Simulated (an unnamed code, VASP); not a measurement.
# Two plane-wave programs on WSe2

```xyz
3
Lattice="3.3202 0.0000 0.0000 -1.6601 2.8754 0.0000 0.0000 0.0000 30.5921" Properties=species:S:1:pos:R:3 pbc="T T T"
W     0.0000    1.9169    9.0000
Se    1.6601    0.9585   10.6783
Se    1.6601    0.9585    7.3217
```

Alike in both runs: functional PBE; k mesh 12 × 12 × 1; occupations gaussian, width 0.02 eV; no spin polarisation.

The unnamed code relaxed the structure, and its values are those at the end. VASP's run is a single point on that final structure, the one shown.

```csv
,VASP,unnamed code
version,VASP 6.6.1,unnamed code
potentials or method,"VASP PAW PBE potentials, release 64 (W_sv, Se), cutoff 520 eV","scalar-relativistic, plane waves, PAW"
valence electrons in the cell,26,46
```

The unnamed code gave:

```
gap on the k mesh at the Fermi level (eV) : 1.55
least direct gap on the mesh (eV)         : 1.55
rms of the force components (eV/Å)        : 0.000
```

Problem. What did VASP give for the same quantities?

Solution. gap on the k mesh at the Fermi level (eV): 1.55; least direct gap on the mesh (eV): 1.55; rms of the force components (eV/Å): 0.021.

VASP's potentials hold 26 valence electrons a cell and the unnamed code's 46, so a difference there can come from the potentials and not from the codes.

Neither program's run includes spin-orbit coupling.

Time and hardware:

|  | unnamed code | VASP |
| --- | --- | --- |
| wall time | 18 s | not given |
| run on | 4 threads | 1 core |
| processor | Arm Neoverse V2 | Intel Xeon Platinum 8488C (Sapphire Rapids) |
| launch command | `dft run input.yaml --threads 4 --pin off --max-ram 11264MiB --backend cpu --events-out ev --progress --plain --runs-dir out` | `mpirun -np 1 vasp_std > vasp.out` |

Each run was timed once on a shared host, so it is rough. The unnamed code's time covers its whole relaxation, of 4 steps. The unnamed code was a development build. These times show the scale of the cost.
